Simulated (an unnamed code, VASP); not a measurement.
**One calculation of SiGe, two programs**

```xyz
4
Lattice="3.8695 0.0000 0.0000 -1.9347 3.3511 0.0000 0.0000 0.0000 6.3947" Properties=species:S:1:pos:R:3 pbc="T T T"
Si    1.9347    1.1170    5.5922
Si    0.0000    2.2341    2.3949
Ge    1.9347    1.1170    3.0505
Ge    0.0000    2.2341   -0.1468
```

Alike in both runs: task single point; functional LDA; k mesh 12 × 12 × 6; occupations gaussian, width 0.03 eV; no spin polarisation.

```csv
,VASP,unnamed code
version,VASP 6.6.1,unnamed code
potentials or method,"VASP PAW LDA potentials, release 64 (Si, Ge_d), cutoff 520 eV","scalar-relativistic, plane waves, PAW"
valence electrons in the cell,36,36
```

|  | VASP | unnamed code | unnamed code less VASP |
| --- | --- | --- | --- |
| gap on the k mesh at the Fermi level (eV) | none | none | - |
| pressure (GPa) | 0.9 | 0.8 | -0.08 |
| traceless stress, the component that is largest in VASP (GPa) | -5.10 | -5.07 | +0.031 |
| rms of the force components (eV/Å) | 0.823 | 0.821 | -0.0019 |

LDA's correlation is that of Perdew and Zunger in VASP and of Perdew and Wang (1992) in the unnamed code. Atom by atom the forces differ by 0.002 eV/Å (rms over components). A gap of «none» marks a metal or a gap that the smearing closes.

Cost of the runs:

|  | VASP | unnamed code |
| --- | --- | --- |
| wall time | not given | 32 s |
| run on | 1 core | 1 thread |
| processor | AMD EPYC 7R43 (Zen 3) | Arm Neoverse N1 |
| launch command | `mpirun -np 1 vasp_std > vasp.out` | `dft run input.yaml --threads 1 --pin off --max-ram 2048MiB --backend cpu --events-out ev --progress --plain --runs-dir out` |

Each run was timed once on a shared host, so it is rough. A run may also have computed things that aren't shown. The unnamed code was a development build. These times show the scale of the cost.
